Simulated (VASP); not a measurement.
Input of a VASP 6.6.1 run:

The input POSCAR:

```
SiC
1.0
    3.1230000000      0.0000000000      0.0000000000
   -1.5615000000      2.7045973360      0.0000000000
    0.0000000000      0.0000000000     28.0000000000
C Si
1 1
Direct
    0.3333333333      0.6666666667      0.5153035714
    0.6666666667      0.3333333333      0.4846964286
```

File INCAR.step1:

```
SYSTEM = SiC
PREC = Accurate
ENCUT = 580
ISMEAR = 0
SIGMA = 0.02
LREAL = .FALSE.
LASPH = .TRUE.
NELM = 120
LDIPOL = .TRUE.
IDIPOL = 3
DIPOL = 0.5 0.5 0.500
NBANDS = 11
GGA = PE
ALGO = Normal
EDIFF = 1E-5
LWAVE = .TRUE.
LCHARG = .FALSE.
GGA_COMPAT = .FALSE.
NELMDL = -8
```

File INCAR.step2:

```
SYSTEM = SiC
PREC = Accurate
ENCUT = 580
EDIFF = 1E-6
ISMEAR = 0
SIGMA = 0.02
LREAL = .FALSE.
LASPH = .TRUE.
NELM = 120
ALGO = Normal
ISIF = 2
LWAVE = .FALSE.
LCHARG = .TRUE.
LDIPOL = .TRUE.
IDIPOL = 3
DIPOL = 0.5 0.5 0.500
METAGGA = R2SCAN
LMIXTAU = .TRUE.
LELF = .TRUE.
LVHAR = .TRUE.
LVACPOTAV = .TRUE.
NBANDS = 11
ISTART = 1
GGA_COMPAT = .FALSE.
```

Contents of KPOINTS:

```
regular mesh
0
G
  9 9 1
  0 0 0
```

Potentials or basis: VASP PAW PBE potentials, release 64 (C, Si).

Launch:

```sh
$ cat potpaw_PBE.64/C/POTCAR potpaw_PBE.64/Si/POTCAR > POTCAR
$ cp INCAR.step1 INCAR
$ mpirun -np 1 vasp_std > vasp.out
$ cp INCAR.step2 INCAR
$ mpirun -np 1 vasp_std > vasp.out
```

**Question.** What does it give for the largest force?

**Answer.** 6.157 eV/Å.

**Question.** Estimate the band gap on the k mesh.

**Answer.** 0.05 eV (least direct gap 0.46 eV).

Forces in eV/Å, atoms in the order of the input:
```
C    0.000  0.000 -6.157
Si   0.000  0.000  6.157
```

Caveat: semilocal functionals underestimate gaps, and a narrow one can read as zero; the PAW data sets were made with another functional, which shifts forces and pressure a little.

The r2SCAN single point behind this (2 atoms in its input) took 2.7 min of wall time on one MPI rank of Intel Xeon 6975P-C (Granite Rapids). The host was shared, so the time is rough.
